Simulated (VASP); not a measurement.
Crystal: GaP.

```
Ga P
1.0
    -5.50512   -5.50512   -5.50512
    -5.50512    5.50512    5.50512
     5.50512    5.50512   -5.50512
Ga P
16 16
Cartesian
  -2.7308 0.0316 -2.7897
  -0.0207 2.7188 -2.7619
  2.7732 5.4622 -2.7660
  -2.7059 5.5026 -2.7856
  -5.4965 -0.0415 0.0025
  -2.7958 2.7345 0.0723
  -0.0078 5.4623 -0.0697
  -2.7849 2.6902 -5.4887
  -5.5410 -2.8464 -2.7247
  0.0366 0.0017 -5.5027
  2.7468 2.7197 -5.5458
  -5.5661 2.7383 2.7675
  -8.2373 0.0277 -2.7087
  -5.4742 2.7931 -2.7541
  -0.0264 -0.0034 0.0080
  -2.7768 -2.7203 -5.5109
  -1.4089 -1.3162 -4.0835
  1.4025 1.3730 -4.1633
  4.1498 4.1425 -4.1084
  -1.3975 4.1483 -4.1107
  -4.1391 -1.3567 -1.4099
  -1.3304 1.3584 -1.4018
  1.3716 4.1472 -1.3568
  -1.3416 1.3873 -6.9247
  -4.1183 -4.2104 -4.0897
  -4.0615 4.1936 -1.3720
  -1.4297 6.8974 -1.3115
  -4.1192 1.3565 1.3936
  -1.4419 4.1594 1.3923
  -4.0986 1.3794 -4.1603
  -4.1272 4.1755 4.0894
  -6.8576 1.4297 -1.3825
```

* Program: VASP 6.6.1
* Task: relaxation of the atoms
* Functional: PBE
* Potentials or basis: VASP PAW PBE potentials, release 64 (Ga_d, P)
* Cutoff: 520 eV
* k mesh: 2 × 2 × 2, shifted
* Occupations: gaussian, width 0.02 eV
* Spin: no spin polarisation

At the start: pressure 0.4 GPa; volume 20.85 Å³/atom.

Problem. Where does the relaxation end?

Solution. Over 12 steps the energy falls by 21.0 meV/atom at a fixed cell; space group P1 (No. 1, to 0.1 Å) before, F-43m (No. 216, to 0.1 Å).

The path:
```csv
step,energy change (eV),largest force (eV/Å),pressure (GPa)
1,0.0000,1.5646,0.35
2,-0.6024,0.3041,0.13
3,-0.6083,0.3028,0.06
4,-0.6387,0.1841,0.06
5,-0.6453,0.1730,0.06
6,-0.6554,0.1155,0.06
7,-0.6613,0.1021,0.06
8,-0.6667,0.0671,0.06
9,-0.6674,0.0631,0.06
10,-0.6701,0.0352,0.06
11,-0.6707,0.0398,0.06
12,-0.6715,0.0233,0.06
```

Final structure:
```cif
data_structure
_symmetry_space_group_name_H-M 'P 1'
_symmetry_Int_Tables_number 1
_cell_length_a 9.5351
_cell_length_b 9.5351
_cell_length_c 9.5351
_cell_angle_alpha 109.471
_cell_angle_beta 109.471
_cell_angle_gamma 109.471
_cell_volume 667.36
loop_
_atom_site_label
_atom_site_type_symbol
_atom_site_fract_x
_atom_site_fract_y
_atom_site_fract_z
_atom_site_occupancy
Ga1 Ga 0.50013 0.25010 0.25010 1
Ga2 Ga 0.25026 0.25028 0.49977 1
Ga3 Ga 0.99987 0.24981 0.74933 1
Ga4 Ga 0.49998 0.74963 0.74990 1
Ga5 Ga 0.49997 0.49978 0.99980 1
Ga6 Ga 0.24983 0.50014 0.24973 1
Ga7 Ga 0.00015 0.50038 0.50002 1
Ga8 Ga 0.75040 0.49972 0.75015 1
Ga9 Ga 0.74949 0.24939 0.99953 1
Ga10 Ga 0.49960 0.99947 0.49978 1
Ga11 Ga 0.24975 0.99960 0.74979 1
Ga12 Ga 0.24973 0.74981 0.99997 1
Ga13 Ga 0.99986 0.75005 0.25038 1
Ga14 Ga 0.75030 0.75023 0.50029 1
Ga15 Ga 0.99997 0.99996 0.00008 1
Ga16 Ga 0.74983 0.00018 0.25001 1
P1 P 0.49980 0.99991 0.25001 1
P2 P 0.25006 0.00025 0.50023 1
P3 P 0.00015 0.00013 0.75005 1
P4 P 0.50023 0.49982 0.74987 1
P5 P 0.49972 0.24968 0.99969 1
P6 P 0.24999 0.25013 0.24981 1
P7 P 0.00007 0.25024 0.49962 1
P8 P 0.74975 0.24943 0.74967 1
P9 P 0.74978 0.99969 0.99982 1
P10 P 0.49996 0.74976 0.49988 1
P11 P 0.25009 0.74993 0.75013 1
P12 P 0.24986 0.49976 0.99961 1
P13 P 0.99964 0.49969 0.24965 1
P14 P 0.75014 0.50004 0.50023 1
P15 P 0.00001 0.74998 0.00031 1
P16 P 0.74984 0.75014 0.25016 1
```

Caveat: a shifted mesh leaves out Γ, where band edges can lie.

The PBE relaxation behind this (32 atoms in its input) needed 15 min on 8 MPI ranks of Intel Xeon 6975P-C (Granite Rapids). The command was `mpirun -np 8 vasp_std > vasp.out`. The host was shared, so the time is rough.
